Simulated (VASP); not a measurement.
SiSeS, 6 atoms in the cell. The cell holds a slab with vacuum, 6 atoms: a = 3.375 Å, b = 3.375 Å, c = 23.021 Å, α = 90.00°, β = 90.00°, γ = 120.00°.  This cell differs from its parent crystal: layers slid over each other.

* Program: VASP 6.6.1
* Task: single point
* Functional: PBE
* Dispersion: D3(BJ)
* Potentials or basis: VASP PAW PBE potentials, release 64 (Si, S, Se)
* Cutoff: 400 eV
* k mesh: 9 × 9 × 1
* Occupations: gaussian, width 0.05 eV
* Spin: no spin polarisation
* Dipole correction: yes
* Further INCAR settings: ALGO = Normal; EDIFF = 1e-06; NBANDS = 25; NELMDL = -8

Potentials or basis: VASP PAW PBE potentials, release 64 (Si, S, Se).

Launch:

```bash
$ cat potpaw_PBE.64/Si/POTCAR potpaw_PBE.64/S/POTCAR potpaw_PBE.64/Se/POTCAR > POTCAR
$ mpirun -np 1 vasp_std > vasp.out
```

Hardware: 1 thread of AMD EPYC 7R13 Processor (Zen 3) (shared host).

**Question.** How long does it take, and how much memory?

**Answer.** It took 4 min on 1 thread of AMD EPYC 7R13 Processor (Zen 3), on a shared host, peak memory 0.3 GiB. Counts: scf iterations 24, k points 25.
